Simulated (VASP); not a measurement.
A run of VASP 6.6.1:

Contents of INCAR:

```
PREC = Accurate
ENCUT = 500
EDIFF = 1E-6
ISMEAR = -1
SIGMA = 0.1
LREAL = F
LASPH = T
NELM = 120
ALGO = Normal
ISIF = 2
LWAVE = F
LCHARG = F
GGA = B5
ALDAX = 1.0
AGGAX = 1.0
AGGAC = 1.0
ALDAC = 0.0
NBANDS = 12
GGA_COMPAT = F
```

The input KPOINTS:

```
regular mesh
0
Gamma
  14 14 12
```

File POSCAR:

```
B
1.0
    2.9240920285      0.0000000000      0.0000000000
   -1.4620460142      2.5323379797      0.0000000000
    0.0000000000      0.0000000000      2.9373698874
B
3
Direct
    1.0000000000      1.0000000000      0.0000000000
    0.3333333333      0.6666666667      0.5000000000
    0.6666666667      0.3333333333      0.5000000000
```

Potentials or basis: VASP PAW PBE potentials, release 64 (B).

Launch:

```sh
$ cat potpaw_PBE.64/B/POTCAR > POTCAR
$ mpirun -np 1 vasp_std > vasp.out
```

Hardware: 1 thread of Intel Xeon 8481C, with other jobs on the host.

How long does it take, and how much memory?

It took 20 s on 1 thread of Intel Xeon 8481C, with other jobs on the host, peak memory 0.15 GiB. Counts: scf iterations 13, k points 168.
